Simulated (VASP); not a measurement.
Wanted: the native input for a VASP 6.6.1 run.

```yaml
Task: single point
Functional: PBEsol
Potentials_or_basis: VASP PAW PBE potentials, release 64 (Ac, As)
Cutoff: 520 eV
k_mesh: 8 × 8 × 4
Occupations: gaussian, width 0.05 eV
Spin: no spin polarisation
Dipole_correction: no
Further_INCAR_settings: ALGO = Normal; EDIFF = 1e-06; NBANDS = 24
```

The structure of AcAs lies in POSCAR:

```
AcAs
1.0
    4.4033745667      0.0000000000      0.0000000000
   -2.2016872834      3.8134342372      0.0000000000
    0.0000000000      0.0000000000      7.6845238136
Ac As
2 2
Direct
    0.3333333333      0.6666666667      0.2500000000
    0.6666666667      0.3333333333      0.7500000000
    0.0000000000      0.0000000000      0.0000000000
    0.0000000000      0.0000000000      0.5000000000
```

One way to write it, as run:

INCAR

```
SYSTEM = AcAs
ALGO = Normal ; EDIFF = 1E-6
ENCUT = 520 ; GGA = PS
ISIF = 2 ; ISMEAR = 0
LASPH = .True. ; LCHARG = .False.
LREAL = .False. ; LWAVE = .False.
NBANDS = 24 ; NELM = 100
PREC = Accurate ; SIGMA = 0.05
```

KPOINTS

```
k-points
0
Gamma
  8 8 4
  0 0 0
```

Potentials or basis: VASP PAW PBE potentials, release 64 (Ac, As).

Launch:

```console
$ cat potpaw_PBE.64/Ac/POTCAR potpaw_PBE.64/As/POTCAR > POTCAR
$ mpirun -np 1 vasp_std > vasp.out
```

It gave:

```yaml
Pressure: -1.1 GPa
Band_gap_on_the_k_mesh: zero (bands 16 and 17 overlap by 0.35 eV)
```

Caveat: the PAW data sets were made with another functional, which shifts forces and pressure a little; spin-orbit coupling is left out, which moves the levels of the heavy elements.

Wall time 45 s on 1 thread of Intel(R) Xeon(R) 6975P-C (Granite Rapids), on a shared host, peak memory 0.32 GiB.
